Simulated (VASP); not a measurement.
Set up this calculation in VASP 6.6.1, as the native input.

- Task: single point
- Functional: PBE
- Potentials or basis: VASP PAW PBE potentials, release 64 (Cd, Se)
- Cutoff: 500 eV
- k mesh: 3 × 3 × 2
- Occupations: gaussian, width 0.01 eV
- Spin: no spin polarisation
- Dipole correction: no
- Further INCAR settings: ALGO = Normal; EDIFF = 1e-06; NBANDS = 26

The structure of CdSe lies in POSCAR:

```
CdSe
1.0
    4.3000000000      0.0000000000      0.0000000000
   -2.1500000000      3.7239092363      0.0000000000
    0.0000000000      0.0000000000      7.0200000000
Cd Se
2 2
Direct
    0.3333330000      0.6666670000      0.0000000000
    0.6666670000      0.3333330000      0.5000000000
    0.3333330000      0.6666670000      0.3850000000
    0.6666670000      0.3333330000      0.8850000000
```

One way to write it, as run:

INCAR

```
PREC = Accurate
ENCUT = 500
EDIFF = 1E-6
ISMEAR = 0
SIGMA = 0.01
LREAL = F
LASPH = T
NELM = 120
ALGO = Normal
ISIF = 2
LWAVE = F
LCHARG = F
GGA = PE
NBANDS = 26
GGA_COMPAT = F
```

KPOINTS

```
regular mesh
0
Gamma
  3 3 2
```

Potentials or basis: VASP PAW PBE potentials, release 64 (Cd, Se).

The run is started by

```console
$ cat potpaw_PBE.64/Cd/POTCAR potpaw_PBE.64/Se/POTCAR > POTCAR
$ mpirun -np 1 vasp_std > vasp.out
```

It gave:

```json
{
  "Pressure": "3.7 GPa",
  "Largest force": "0.347 eV/Å",
  "Band gap on the k mesh": "0.68 eV"
}
```

Caveat: the k points lie up to 0.56 Å⁻¹ apart; semilocal functionals underestimate gaps, and a narrow one can read as zero.

Run time: 18 s on 1 thread of Intel Xeon 8481C, with other jobs on the host, peak memory 0.22 GiB.
